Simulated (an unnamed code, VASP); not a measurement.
TaH: VASP beside the unnamed code

```xyz
8
Lattice="1.7252 -1.7253 -1.7576 -5.1552 -1.7163 -1.7461 1.7164 5.1596 -1.7507" Properties=species:S:1:pos:R:3 pbc="T T T"
Ta    0.0000    3.4379   -3.5031
Ta   -1.7208    1.7210   -1.7488
Ta   -3.4357    0.0001   -3.5008
Ta    1.7240   -1.7261   -1.7584
H     0.0063    1.7173   -4.3802
H    -1.7146    0.0004   -2.6259
H     0.0005    1.7211   -0.8742
H     1.7214    3.4381   -2.6286
```

Change from the starting cell: cell x4, atoms moved at random (sigma 0.15 Å) and cell strained at random (1.5 %), then relaxed without symmetry.

Alike in both runs: functional PBE; k mesh 8 × 4 × 4; occupations gaussian, width 0.2 eV; no spin polarisation.

The unnamed code relaxed the structure, and its values are those at the end. VASP's run is a single point on that final structure, the one shown.

```csv
,VASP,unnamed code
version,VASP 6.6.1,unnamed code
potentials or method,"VASP PAW PBE potentials, release 64 (Ta_pv, H)","scalar-relativistic, plane waves, PAW"
plane-wave cutoff (eV),520,420
valence electrons in the cell,48,56
```

The unnamed code gave:

| Item | Value |
| --- | --- |
| gap on the k mesh at the Fermi level (eV) | none |
| pressure (GPa) | 0.0 |

What did VASP give for the same quantities?

gap on the k mesh at the Fermi level (eV): none; pressure (GPa): 0.2.

A gap of «none» marks a metal or a gap that the smearing closes. With one functional, cell and mesh, what is left measures potentials, basis and numerics. VASP's potentials hold 48 valence electrons a cell and the unnamed code's 56, so a difference there can come from the potentials and not from the codes.

Spin-orbit coupling is off throughout.

How long it took:

- unnamed code: 102 s of wall time on 1 thread of an AMD EPYC 7R43 (Zen 3), started by `dft run input.yaml --threads 1 --pin off --max-ram 2560MiB --backend cpu --events-out ev --progress --plain --runs-dir out`.

Each run was timed once on a host shared with other jobs, which can slow it. The unnamed code's time covers its whole relaxation, of 7 steps. The unnamed code was a development build.
